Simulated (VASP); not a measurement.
# As in VASP: single point with PBE+D3(BJ)

Aim: the single point of As with PBE+D3(BJ).

Everything below comes from runs of VASP 6.6.1. Logs are shortened: lines on timing, memory, paths and dates and some standing lists are left out, and cuts for length are marked.

## Step 1: The cell of the first run

The cell holds a slab with vacuum, 2 atoms: a = 3.618 Å, b = 3.618 Å, c = 22.480 Å, α = 90.00°, β = 90.00°, γ = 120.00°.

## Step 2: Single point, PBE+D3(BJ)

Contents of INCAR:

```
  ALGO = Normal
  DIPOL = 0.5 0.5 0.630
  EDIFF = 1E-6
  ENCUT = 400
  GGA = PE
  GGA_COMPAT = False
  IDIPOL = 3
  ISIF = 2
  ISMEAR = 0
  IVDW = 12
  LASPH = True
  LCHARG = True
  LDIPOL = True
  LELF = True
  LREAL = False
  LVACPOTAV = True
  LVHAR = True
  LWAVE = False
  NBANDS = 12
  NELM = 120
  NELMDL = -8
  PREC = Accurate
  SIGMA = 0.04
```

Contents of KPOINTS:

```
k-points
0
Gamma
  12 12 1
```

Contents of POSCAR:

```
As
1.0
    3.6178544650      0.0000000000      0.0000000000
   -1.8089272325      3.1331538739      0.0000000000
    0.0000000000      0.0000000000     22.4800000000
As
2
Direct
    0.0000000000      0.0000000000      0.5995185194
    0.6666666667      0.3333333333      0.6610444221
```

Potentials or basis: VASP PAW PBE potentials, release 64 (As).

Run with:

```sh
cat potpaw_PBE.64/As/POTCAR > POTCAR
mpirun -np 1 vasp_std > vasp.out
```

OUTCAR:

```text
EDIFF = 1E-6
   ENCUT = 400
   GGA = PE
   ISIF = 2
   ISMEAR = 0
   IVDW = 12
   LASPH = True
   LREAL = False
   NELM = 120
   NELMDL = -8
   PREC = Accurate
 IVDW          = 12

 ion  position               nearest neighbor table
   1  0.000  0.000  0.600-   2 2.51   2 2.51   2 2.51
   2  0.667  0.333  0.661-   1 2.51   1 2.51   1 2.51

  LATTYP: Found a hexagonal cell.
 ALAT       =     3.6178544650
 C/A-ratio  =     6.2136275015

  Lattice vectors:

 A1 = (   3.6178544650,   0.0000000000,   0.0000000000)
 A2 = (  -1.8089272325,   3.1331538739,   0.0000000000)
 A3 = (   0.0000000000,   0.0000000000,  22.4800000000)

Analysis of symmetry for initial positions (statically):
=====================================================================
 Subroutine PRICEL returns:
 Original cell was already a primitive cell.

 Routine SETGRP: Setting up the symmetry group for a
 hexagonal supercell.

 Subroutine GETGRP returns: Found 12 space group operations
 (whereof  6 operations were pure point group operations)
 out of a pool of 24 trial point group operations.

The static configuration has the point symmetry C_3v.
 The point group associated with its full space group is D_3d.

Analysis of symmetry for dynamics (positions and initial velocities):
=====================================================================
 Subroutine PRICEL returns:
 Original cell was already a primitive cell.

 Routine SETGRP: Setting up the symmetry group for a
 hexagonal supercell.

 Subroutine GETGRP returns: Found 12 space group operations
 (whereof  6 operations were pure point group operations)
 out of a pool of 24 trial point group operations.

The dynamic configuration has the point symmetry C_3v.
 The point group associated with its full space group is D_3d.

 Subroutine INISYM returns: Found 12 space group operations
 (whereof  6 operations are pure point group operations),
 and found     1 'primitive' translations

----------------------------------------------------------------------------------------

                                     Primitive cell

  volume of cell :     254.8174

  direct lattice vectors                    reciprocal lattice vectors
     3.617854465  0.000000000  0.000000000     0.276406917  0.159583608  0.000000000
    -1.808927233  3.133153874  0.000000000     0.000000000  0.319167216  0.000000000
     0.000000000  0.000000000 22.480000000     0.000000000  0.000000000  0.044483986

  length of vectors
     3.617854465  3.617854465 22.480000000     0.319167216  0.319167216  0.044483986

  position of ions in fractional coordinates (direct lattice)
     0.000000000  0.000000000  0.599518519
     0.666666667  0.333333333  0.661044422

  ion indices of the primitive-cell ions
   primitive index   ion index
                 1           1
                 2           2

----------------------------------------------------------------------------------------

 KPOINTS: k-points

Automatic generation of k-mesh.
 Grid dimensions read from file:
 generate k-points for:   12   12    1

 Generating k-lattice:

  Cartesian coordinates                     Fractional coordinates (reciprocal lattice)
     0.023033910  0.013298634  0.000000000     0.083333333  0.000000000  0.000000000
     0.000000000  0.026597268  0.000000000     0.000000000  0.083333333  0.000000000
     0.000000000  0.000000000  0.044483986     0.000000000  0.000000000  1.000000000

  Length of vectors
     0.026597268  0.026597268  0.044483986

  Shift w.r.t. Gamma in fractional coordinates (k-lattice)
     0.000000000  0.000000000  0.000000000

 Subroutine IBZKPT returns following result:
 ===========================================

 Found     19 irreducible k-points:

 Following reciprocal coordinates:
            Coordinates               Weight
  0.000000  0.000000  0.000000      1.000000
  0.083333  0.000000  0.000000      6.000000
  0.166667 -0.000000  0.000000      6.000000
  0.250000 -0.000000  0.000000      6.000000
  0.333333 -0.000000  0.000000      6.000000
  0.416667  0.000000  0.000000      6.000000
[... 11 lines left out ...]
  0.333333  0.250000  0.000000     12.000000
  0.333333  0.333333  0.000000      2.000000
   k-points           NKPTS =     19   k-points in BZ     NKDIM =     19   number of bands    NBANDS=     12
   number of dos      NEDOS =    301   number of ions     NIONS =      2
   total plane-waves  NPLWV =  86400
   dimension x,y,z NGX =    24 NGY =   24 NGZ =  150
   dimension x,y,z NGXF=    48 NGYF=   48 NGZF=  300
   ions per type =               2
   NGX,Y,Z   is equivalent  to a cutoff of  11.03, 11.03, 11.09 a.u.
   NGXF,Y,Z  is equivalent  to a cutoff of  22.06, 22.06, 22.19 a.u.
 SYSTEM =  unknown system
   PREC   = accura    normal or accurate (medium, high low for compatibility)
   ISTART =      0    job   : 0-new  1-cont  2-samecut
   ICHARG =      2    charge: 1-file 2-atom 10-const
   ISPIN  =      1    spin polarized calculation?
   LNONCOLLINEAR =      F non collinear calculations
   LSORBIT =      F    spin-orbit coupling
   LASPH  =      T    aspherical Exc in radial PAW
   ENCUT  =  400.0 eV  29.40 Ry    5.42 a.u.   5.90  5.90 36.66*2*pi/ulx,y,z
   NELM   =    120;   NELMIN=  2; NELMDL= -8     # of ELM steps
   EDIFF  = 0.1E-05   stopping-criterion for ELM
   LREAL  =      F    real-space projection
   EDIFFG = 0.1E-04   stopping-criterion for IOM
   NSW    =      0    number of steps for IOM
   IBRION =     -1    ionic relax: 0-MD 1-quasi-New 2-CG
   NFREE  =      0    steps in history (QN), initial steepest desc. (CG)
   ISIF   =      2    stress and relaxation
   ISYM   =      2    0-nonsym 1-usesym 2-fastsym
   POTIM  = 0.5000    time-step for ionic-motion
   TEBEG  =    0.0;   TEEND  =   0.0 temperature during run
   PSTRESS=    0.0 pullay stress
   NELECT =      10.0000    total number of electrons
   NUPDOWN=      -1.0000    fix difference up-down
   EMIN   =  10.00;   EMAX   =-10.00  energy-range for DOS
   EFERMI =   0.00;   METHOD = LEGACY
   ISMEAR =     0;   SIGMA  =   0.04  broadening in eV -4-tet -1-fermi 0-gaus
   EFERMI_NEDOS =   21; number of points for ismear=-14 and -15
   IALGO  =     38    algorithm
   IMIX   =      4    mixing-type and parameters
     AMIX     =   0.40;   BMIX     =  1.00
     AMIX_MAG =   1.60;   BMIX_MAG =  1.00
  volume/ion in A,a.u.               =     127.41       859.80
  Fermi-wavevector in a.u.,A,eV,Ry     =   0.556329  1.051310  4.211032  0.309502
  Thomas-Fermi vector in A             =   1.590449
   LORBIT       =      0    0 simple, 1 ext, 2 COOP (PROOUT), +10 PAW based schemes
   GGA     = PE    functional components
   LHFCALC =     F    Hartree Fock is set to
   AEXX    =    0.0000 exact exchange contribution
   IVDW    =    12    specifies the selected vdW correction
   LEPSILON=     F    determine dielectric tensor
   LRPA    =     F    only Hartree local field effects (RPA)
 non-spin polarized calculation
 Gauss-broadening in eV      SIGMA  =   0.04
  energy-cutoff  :      400.00
  volume of cell :      254.82
 maximum number of plane-waves:      4668
 NGX is ok and might be reduce to    24

 number of electron      10.0000000 magnetization

 dipolmoment           0.000000      0.000000     -0.000000 electrons x Angstroem

 number of electron       9.9999996 magnetization

 dipolmoment           0.000000      0.000000      0.000000 electrons x Angstroem

 Free energy of the ion-electron system (eV)
  ---------------------------------------------------
  ext. energy  EPLUGINS =         0.00000000
  ---------------------------------------------------
  free energy    TOTEN  =        -9.33229151 eV

  energy without entropy =       -9.33229151  energy(sigma->0) =       -9.33229151

 E-fermi :  -3.5965     XC(G=0):  -2.3221

 val. band max:       -3.7919525296   @ k =   0.0000   0.0000   0.0000
 cond. band min:      -2.1041700047   @ k =   0.3333  -0.0000   0.0000
 fundamental gap:      1.6877825249
 Fermi energy:        -3.5964621842

 k-point     1 :       0.0000    0.0000    0.0000
  band No.  band energies     occupation
      1     -17.1769      2.00000
      2     -10.8390      2.00000
      3      -4.2053      2.00000
      4      -3.7920      2.00000
      5      -3.7920      2.00000
      6      -1.8725      0.00000
      7      -0.2643      0.00000
      8      -0.2643      0.00000
      9       1.1491      0.00000
     10       1.3777      0.00000
     11       1.9749      0.00000
     12       2.4127      0.00000

 k-point     2 :       0.0833    0.0000    0.0000
  band No.  band energies     occupation
      1     -17.0857      2.00000
      2     -10.8306      2.00000
      3      -4.6736      2.00000
      4      -4.1630      2.00000
      5      -3.9946      2.00000
      6      -1.2375      0.00000
      7      -0.3770      0.00000
      8      -0.0531      0.00000
      9       1.2751      0.00000
     10       1.4871      0.00000
     11       2.0805      0.00000
     12       2.5218      0.00000

 k-point     3 :       0.1667   -0.0000    0.0000
  band No.  band energies     occupation
      1     -16.8147      2.00000
      2     -10.8541      2.00000
      3      -5.9645      2.00000
      4      -4.4452      2.00000
      5      -4.0753      2.00000
      6      -1.4997      0.00000
      7       0.3004      0.00000
      8       0.3682      0.00000
      9       1.5988      0.00000
     10       1.8181      0.00000
     11       2.3864      0.00000
     12       2.8333      0.00000
[... 211 lines left out ...]
 k-point    18 :       0.3333    0.2500    0.0000
  band No.  band energies     occupation
      1     -14.2919      2.00000
      2     -13.0785      2.00000
      3      -7.8526      2.00000
      4      -6.1460      2.00000
      5      -5.2405      2.00000
      6      -1.4197      0.00000
      7       0.4012      0.00000
      8       0.9435      0.00000
      9       3.9746      0.00000
     10       4.6227      0.00000
     11       4.8329      0.00000
     12       5.2665      0.00000

 k-point    19 :       0.3333    0.3333    0.0000
  band No.  band energies     occupation
      1     -13.6711      2.00000
      2     -13.6711      2.00000
      3      -8.0797      2.00000
      4      -5.6751      2.00000
      5      -5.6751      2.00000
      6      -1.6584      0.00000
      7       0.8712      0.00000
      8       0.8712      0.00000
      9       4.3531      0.00000
     10       5.1168      0.00000
     11       5.1168      0.00000
     12       5.9101      0.00000

------------------------ aborting loop because EDIFF is reached ----------------------------------------

 Edisp (eV)   -0.41295

 E8    (eV) :    -0.1875

  FORCE on cell =-STRESS in cart. coord.  units (eV):
  Direction    XX          YY          ZZ          XY          YZ          ZX
  --------------------------------------------------------------------------------------
  -------------------------------------------------------------------------------------
  Total      -0.48288    -0.48288     0.15245     0.00000     0.00000     0.00000
  in kB      -3.03615    -3.03615     0.95852     0.00000     0.00000     0.00000
  external pressure =       -1.70 kB  Pullay stress =        0.00 kB

 VOLUME and BASIS-vectors are now :
 -----------------------------------------------------------------------------
  energy-cutoff  :      400.00
  volume of cell :      254.82
      direct lattice vectors                 reciprocal lattice vectors
     3.617854465  0.000000000  0.000000000     0.276406917  0.159583608  0.000000000
    -1.808927233  3.133153874  0.000000000     0.000000000  0.319167216  0.000000000
     0.000000000  0.000000000 22.480000000     0.000000000  0.000000000  0.044483986

 POSITION                                       TOTAL-FORCE (eV/Angst)
 -----------------------------------------------------------------------------------
      0.00000      0.00000     13.47718        -0.000000     -0.000000     -0.116182
      1.80893      1.04438     14.86028         0.000000      0.000000      0.116182
 -----------------------------------------------------------------------------------
    total drift:                               -0.000000      0.000000      0.000003

  FREE ENERGIE OF THE ION-ELECTRON SYSTEM (eV)
  ---------------------------------------------------
  free  energy   TOTEN  =        -9.7452386284 eV

  energy  without entropy=       -9.7452386284  energy(sigma->0) =       -9.74523863

 vacuum level on the upper side and lower side of the slab         1.665         1.665
```

Wall time 1.7 min (1 thread of Intel Xeon 8259CL, shared host); peak memory 0.28 GiB.

Results:

| Property | Result |
| --- | --- |
| Free energy | -9.7452 eV |
| Largest force | 0.116 eV/Å |
| Band gap on the k mesh | 1.69 eV (least direct gap 1.92 eV) |
| Dispersion energy per atom | -0.206 eV |

Forces on the atoms (eV/Å):
```
As   0.000  0.000 -0.116
As   0.000  0.000  0.116
```
